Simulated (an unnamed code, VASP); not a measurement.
C: VASP beside the unnamed code

INCAR

```
SYSTEM = C
  ALGO = Normal
  EDIFF = 1E-6
  EDIFFG = -0.04
  ENCUT = 600
  GGA = PE
  IBRION = 2
  ISIF = 3
  ISMEAR = 0
  LASPH = .TRUE.
  LCHARG = .FALSE.
  LREAL = .FALSE.
  LWAVE = .FALSE.
  NELM = 80
  NSW = 90
  PREC = Accurate
  SIGMA = 0.1
```

Contents of KPOINTS:

```
k-points
0
G
  8 6 6
  0 0 0
```

POSCAR

```
C
1.0
    2.4644716800      0.0000000000      0.0000000000
    0.1824919100      2.9546525700      0.0000000000
    0.7063463000      1.1946170000      3.4145167800
C
6
Direct
    0.8716260200      0.9803190200      0.7543720000
    0.1283739800      0.0196809800      0.2456280000
    0.2805090000      0.2817679900      0.8184990300
    0.7935289700      0.5222669800      0.6717619900
    0.2064710300      0.4777330200      0.3282380100
    0.7194910000      0.7182320100      0.1815009700
```

Input for the unnamed code:

```yaml
crystal:
  lattice:
    - [2.46447168, 0.0, 0.0]
    - [0.18249191, 2.95465257, 0.0]
    - [0.7063463, 1.194617, 3.41451678]
  atoms:
    - { symbol: C, position: [0.87162602, 0.98031902, 0.754372] }
    - { symbol: C, position: [0.12837398, 0.01968098, 0.245628] }
    - { symbol: C, position: [0.280509, 0.28176799, 0.81849903] }
    - { symbol: C, position: [0.79352897, 0.52226698, 0.67176199] }
    - { symbol: C, position: [0.20647103, 0.47773302, 0.32823801] }
    - { symbol: C, position: [0.719491, 0.71823201, 0.18150097] }
basis:
  ecutwfc: 420
kpoints:
  mp_grid: { grid: [8, 6, 6] }
hamiltonian:
  xc: pbe
scf:
  occupations: { method: gaussian, width: 0.1 }
  lower_state_search: "off"
output:
  forces: true
  stress: true
  eigenvalues: true
relax:
  adjacent_minimum: "off"
  f_tol: 0.04
  max_steps: 70
  cell: { stress_tol: 0.4 }
```

Alike in both runs: task relaxation of cell and atoms; functional PBE; k mesh 8 × 6 × 6; occupations gaussian, width 0.1 eV; no spin polarisation.

```csv
,VASP,unnamed code
version,VASP 6.6.1,unnamed code
potentials or method,"VASP PAW PBE potentials, release 64 (C), cutoff 600 eV","scalar-relativistic, plane waves, PAW"
valence electrons in the cell,24,24
```

VASP gave:

| Quantity | Value |
| --- | --- |
| gap on the k mesh at the Fermi level, each at its own relaxed structure (eV) | none |
| relaxed volume (Å³/atom) | 6.26 |
| relaxed cell length with the largest relative difference (Å) | 3.734 |

Which values does the unnamed code return?

gap on the k mesh at the Fermi level, each at its own relaxed structure (eV): none; relaxed volume (Å³/atom): 6.38; relaxed cell length with the largest relative difference (Å): 3.773.

A gap of «none» marks a metal or a gap that the smearing closes.

The k mesh is coarse, so the values compare programs but aren't converged. Noted on VASP's run: the volume moved by over 15 %.

Cost of the runs:

|  | VASP | unnamed code |
| --- | --- | --- |
| wall time | not given | 146 s |
| run on | 1 core | 1 thread |
| processor | Intel Xeon 6975P-C (Granite Rapids) | Arm Neoverse V1 |
| launch command | `mpirun -np 1 vasp_std > vasp.out` | `dft run input.yaml --threads 1 --pin off --max-ram 2560MiB --backend cpu --events-out ev --progress --plain --runs-dir out` |

Each run was timed once on a shared host, so it is rough. The unnamed code's time covers its whole relaxation, of 26 steps. The unnamed code was a development build.
